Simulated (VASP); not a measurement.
# Se (P4/mmm) in VASP: single point with LDA

Aim: the single point of Se with LDA.

Program: VASP 6.6.1. These are calculated values, not measurements. Logs are shortened: lines on timing, memory, paths and dates and some standing lists are left out, and cuts for length are marked.

## (1) The cell of the first run

It takes space group P4/mmm (No. 123, tetragonal). Conventional cell: a = 2.890 Å, b = 2.890 Å, c = 2.659 Å, α = 90.00°, β = 90.00°, γ = 90.00°. Within 3.5 Å of Se (site symmetry 4/mmm) lie 6 Se at 2.66 to 2.89 Å.

## (2) Single point, LDA

INCAR reads:

```
SYSTEM = Se
PREC = Accurate ; ENCUT = 520
EDIFF = 1E-6 ; ISMEAR = 0
SIGMA = 0.15 ; LREAL = .False.
LASPH = .True. ; NELM = 100
ALGO = Normal ; ISIF = 2
LWAVE = .False. ; LCHARG = .False.
GGA = CA ; NBANDS = 9
```

KPOINTS reads:

```
Automatic mesh
0
Gamma
  18 18 18
  0 0 0
```

POSCAR reads:

```
Se
1.0
    2.8897751488      0.0000000000      0.0000000000
    0.0000000000      2.8897751488      0.0000000000
    0.0000000000      0.0000000000      2.6585931369
Se
1
Direct
    0.0000000000      0.0000000000      0.0000000000
```

Potentials or basis: VASP PAW LDA potentials, release 64 (Se).

On the command line:

```bash
> cat potpaw_LDA.64/Se/POTCAR > POTCAR
> mpirun -np 1 vasp_std > vasp.out
```

OUTCAR:

```text
SYSTEM = Se
   PREC = Accurate
   ENCUT = 520
   EDIFF = 1E-6
   ISMEAR = 0
   LREAL = .False.
   LASPH = .True.
   NELM = 100
   ISIF = 2
   GGA = CA

 ion  position               nearest neighbor table
   1  0.000  0.000  0.000-

  LATTYP: Found a simple tetragonal cell.
 ALAT       =     2.8897751488
 C/A-ratio  =     0.9200000000

  Lattice vectors:

 A1 = (   2.8897751488,   0.0000000000,   0.0000000000)
 A2 = (   0.0000000000,   2.8897751488,   0.0000000000)
 A3 = (   0.0000000000,   0.0000000000,   2.6585931369)

Analysis of symmetry for initial positions (statically):
=====================================================================
 Subroutine PRICEL returns:
 Original cell was already a primitive cell.

 Routine SETGRP: Setting up the symmetry group for a
 simple tetragonal supercell.

 Subroutine GETGRP returns: Found 16 space group operations
 (whereof 16 operations were pure point group operations)
 out of a pool of 16 trial point group operations.

The static configuration has the point symmetry D_4h.

Analysis of symmetry for dynamics (positions and initial velocities):
=====================================================================
 Subroutine PRICEL returns:
 Original cell was already a primitive cell.

 Routine SETGRP: Setting up the symmetry group for a
 simple tetragonal supercell.

 Subroutine GETGRP returns: Found 16 space group operations
 (whereof 16 operations were pure point group operations)
 out of a pool of 16 trial point group operations.

The dynamic configuration has the point symmetry D_4h.

 Subroutine INISYM returns: Found 16 space group operations
 (whereof 16 operations are pure point group operations),
 and found     1 'primitive' translations

----------------------------------------------------------------------------------------

                                     Primitive cell

  volume of cell :      22.2014

  direct lattice vectors                    reciprocal lattice vectors
     2.889775149  0.000000000  0.000000000     0.346047685  0.000000000  0.000000000
     0.000000000  2.889775149  0.000000000     0.000000000  0.346047685  0.000000000
     0.000000000  0.000000000  2.658593137     0.000000000  0.000000000  0.376138788

  length of vectors
     2.889775149  2.889775149  2.658593137     0.346047685  0.346047685  0.376138788

  position of ions in fractional coordinates (direct lattice)
     0.000000000  0.000000000  0.000000000

  ion indices of the primitive-cell ions
   primitive index   ion index
                 1           1

----------------------------------------------------------------------------------------

 KPOINTS: Automatic mesh

Automatic generation of k-mesh.
 Grid dimensions read from file:
 generate k-points for:   18   18   18

 Generating k-lattice:

  Cartesian coordinates                     Fractional coordinates (reciprocal lattice)
     0.019224871  0.000000000  0.000000000     0.055555556  0.000000000  0.000000000
     0.000000000  0.019224871  0.000000000     0.000000000  0.055555556  0.000000000
     0.000000000  0.000000000  0.020896599     0.000000000  0.000000000  0.055555556

  Length of vectors
     0.019224871  0.019224871  0.020896599

  Shift w.r.t. Gamma in fractional coordinates (k-lattice)
     0.000000000  0.000000000  0.000000000

 Subroutine IBZKPT returns following result:
 ===========================================

 Found    550 irreducible k-points:

 Following reciprocal coordinates:
            Coordinates               Weight
  0.000000  0.000000  0.000000      1.000000
  0.055556  0.000000  0.000000      4.000000
  0.111111  0.000000  0.000000      4.000000
  0.166667  0.000000  0.000000      4.000000
  0.222222  0.000000  0.000000      4.000000
  0.277778  0.000000  0.000000      4.000000
[... 16 lines left out ...]
  0.277778  0.111111  0.000000      8.000000
  0.333333  0.111111  0.000000      8.000000
 [... further k-points ...]
   k-points           NKPTS =    550   k-points in BZ     NKDIM =    550   number of bands    NBANDS=      9
   number of dos      NEDOS =    301   number of ions     NIONS =      1
   total plane-waves  NPLWV =  11520
   dimension x,y,z NGX =    24 NGY =   24 NGZ =   20
   dimension x,y,z NGXF=    48 NGYF=   48 NGZF=   40
   ions per type =               1
   NGX,Y,Z   is equivalent  to a cutoff of  13.81, 13.81, 12.51 a.u.
   NGXF,Y,Z  is equivalent  to a cutoff of  27.61, 27.61, 25.01 a.u.
 SYSTEM =  Se
   PREC   = accura    normal or accurate (medium, high low for compatibility)
   ISTART =      0    job   : 0-new  1-cont  2-samecut
   ICHARG =      2    charge: 1-file 2-atom 10-const
   ISPIN  =      1    spin polarized calculation?
   LNONCOLLINEAR =      F non collinear calculations
   LSORBIT =      F    spin-orbit coupling
   LASPH  =      T    aspherical Exc in radial PAW
   ENCUT  =  520.0 eV  38.22 Ry    6.18 a.u.   5.37  5.37  4.94*2*pi/ulx,y,z
   NELM   =    100;   NELMIN=  2; NELMDL= -5     # of ELM steps
   EDIFF  = 0.1E-05   stopping-criterion for ELM
   LREAL  =      F    real-space projection
   EDIFFG = 0.1E-04   stopping-criterion for IOM
   NSW    =      0    number of steps for IOM
   IBRION =     -1    ionic relax: 0-MD 1-quasi-New 2-CG
   NFREE  =      0    steps in history (QN), initial steepest desc. (CG)
   ISIF   =      2    stress and relaxation
   ISYM   =      2    0-nonsym 1-usesym 2-fastsym
   POTIM  = 0.5000    time-step for ionic-motion
   TEBEG  =    0.0;   TEEND  =   0.0 temperature during run
   PSTRESS=    0.0 pullay stress
   NELECT =       6.0000    total number of electrons
   NUPDOWN=      -1.0000    fix difference up-down
   EMIN   =  10.00;   EMAX   =-10.00  energy-range for DOS
   EFERMI =   0.00;   METHOD = LEGACY
   ISMEAR =     0;   SIGMA  =   0.15  broadening in eV -4-tet -1-fermi 0-gaus
   EFERMI_NEDOS =   21; number of points for ismear=-14 and -15
   IALGO  =     38    algorithm
   IMIX   =      4    mixing-type and parameters
     AMIX     =   0.40;   BMIX     =  1.00
     AMIX_MAG =   1.60;   BMIX_MAG =  1.00
  volume/ion in A,a.u.               =      22.20       149.82
  Fermi-wavevector in a.u.,A,eV,Ry     =   1.058438  2.000157 15.242472  1.120290
  Thomas-Fermi vector in A             =   2.193747
   LORBIT       =      0    0 simple, 1 ext, 2 COOP (PROOUT), +10 PAW based schemes
   GGA     = CA    functional components
   LHFCALC =     F    Hartree Fock is set to
   AEXX    =    0.0000 exact exchange contribution
   IVDW    =     0    specifies the selected vdW correction
   LEPSILON=     F    determine dielectric tensor
   LRPA    =     F    only Hartree local field effects (RPA)
 non-spin polarized calculation
 Gauss-broadening in eV      SIGMA  =   0.15
  energy-cutoff  :      520.00
  volume of cell :       22.20
 maximum number of plane-waves:       618
 NGX is ok and might be reduce to    24

 number of electron       6.0000001 magnetization

 Free energy of the ion-electron system (eV)
  ---------------------------------------------------
  ext. energy  EPLUGINS =         0.00000000
  ---------------------------------------------------
  free energy    TOTEN  =        -4.04882438 eV

  energy without entropy =       -4.04354642  energy(sigma->0) =       -4.04618540

 E-fermi :   4.8929     XC(G=0): -10.2287

 val. band max:        4.8866810265   @ k =   0.5000   0.2778   0.2222
 cond. band min:       4.8942820599   @ k =   0.2778   0.1111   0.0556
 fundamental gap:      0.0076010335
 Fermi energy:         4.8929289165

 k-point     1 :       0.0000    0.0000    0.0000
  band No.  band energies     occupation
      1     -11.3269      2.00000
      2       5.5931      0.00000
      3       5.5931      0.00000
      4       7.8917      0.00000
      5      11.6483      0.00000
      6      12.2251      0.00000
      7      14.3286      0.00000
      8      25.9159      0.00000
      9      27.9876      0.00000

 k-point     2 :       0.0556    0.0000    0.0000
  band No.  band energies     occupation
      1     -11.2873      2.00000
      2       5.1358      0.02205
      3       5.6244      0.00000
      4       7.9215      0.00000
      5      11.8542      0.00000
      6      12.6159      0.00000
      7      14.3727      0.00000
      8      25.0226      0.00000
      9      27.3769      0.00000

 k-point     3 :       0.1111    0.0000    0.0000
  band No.  band energies     occupation
      1     -11.1700      2.00000
      2       4.0787      2.00000
      3       5.7163      0.00000
      4       8.0088      0.00000
      5      12.0740      0.00000
      6      13.8597      0.00000
      7      14.5076      0.00000
      8      23.6190      0.00000
      9      26.0854      0.00000

 k-point     4 :       0.1667    0.0000    0.0000
  band No.  band energies     occupation
      1     -10.9804      2.00000
      2       2.8273      2.00000
      3       5.8624      0.00000
      4       8.1472      0.00000
      5      12.3195      0.00000
      6      14.7065      0.00000
      7      15.5302      0.00000
      8      22.2456      0.00000
      9      24.7977      0.00000
[... 205 lines left out ...]
 k-point    22 :       0.2222    0.1111    0.0000
  band No.  band energies     occupation
      1     -10.5722      2.00000
      2       1.7254      2.00000
      3       4.5979      1.99459
      4       8.4398      0.00000
      5      14.2941      0.00000
      6      15.1167      0.00000
      7      17.0950      0.00000
      8      19.5016      0.00000
      9      23.6882      0.00000

 k-point    23 :       0.2778    0.1111    0.0000
  band No.  band energies     occupation
      1     -10.2752      2.00000
      2       0.5707      2.00000
      3       4.8463      1.33961
      4       8.6400      0.00000
      5      14.5274      0.00000
      6      15.3702      0.00000
      7      17.3312      0.00000
      8      20.0787      0.00000
      9      22.6485      0.00000

 k-point    24 :       0.3333    0.1111    0.0000
  band No.  band energies     occupation
      1      -9.9601      2.00000
      2      -0.4314      2.00000
      3       5.1021      0.04860
      4       8.8409      0.00000
      5      14.6640      0.00000
      6      15.5339      0.00000
      7      17.0812      0.00000
      8      20.9229      0.00000
      9      21.7804      0.00000

 [... further k-points ...]

------------------------ aborting loop because EDIFF is reached ----------------------------------------

  FORCE on cell =-STRESS in cart. coord.  units (eV):
  Direction    XX          YY          ZZ          XY          YZ          ZX
  --------------------------------------------------------------------------------------
  -------------------------------------------------------------------------------------
  Total       -0.6917592     -0.6917592      0.3144269      0.0000000     -0.0000000      0.0000000
  in kB      -49.9212626    -49.9212626     22.6908253      0.0000000     -0.0000000      0.0000000
  external PRESSURE =     -25.7172333 kB  Pullay stress =       0.0000000 kB

 VOLUME and BASIS-vectors are now :
 -----------------------------------------------------------------------------
  energy-cutoff  :      520.00
  volume of cell :       22.20
      direct lattice vectors                 reciprocal lattice vectors
     2.889775149  0.000000000  0.000000000     0.346047685  0.000000000  0.000000000
     0.000000000  2.889775149  0.000000000     0.000000000  0.346047685  0.000000000
     0.000000000  0.000000000  2.658593137     0.000000000  0.000000000  0.376138788

 POSITION                                       TOTAL-FORCE (eV/Angst)
 -----------------------------------------------------------------------------------
      0.00000      0.00000      0.00000         0.000000      0.000000      0.000000
 -----------------------------------------------------------------------------------
    total drift:                               -0.000000      0.000000      0.000000

  FREE ENERGIE OF THE ION-ELECTRON SYSTEM (eV)
  ---------------------------------------------------
  free  energy   TOTEN  =        -4.0488243769 eV

  energy  without entropy=       -4.0435464176  energy(sigma->0) =       -4.04618540
```

Run time: 25 s. Hardware: 1 thread of Intel Xeon Platinum 8488C (Sapphire Rapids), shared host; peak memory 0.2 GiB.

Results:

| Property | Result |
| --- | --- |
| Free energy | -4.0488 eV |
| Pressure | -2.6 GPa |
| Band gap on the k mesh | zero (bands 3 and 4 overlap by 5.93 eV) |

Caveat: the stress differs along the axes, from -5 to 2 GPa.
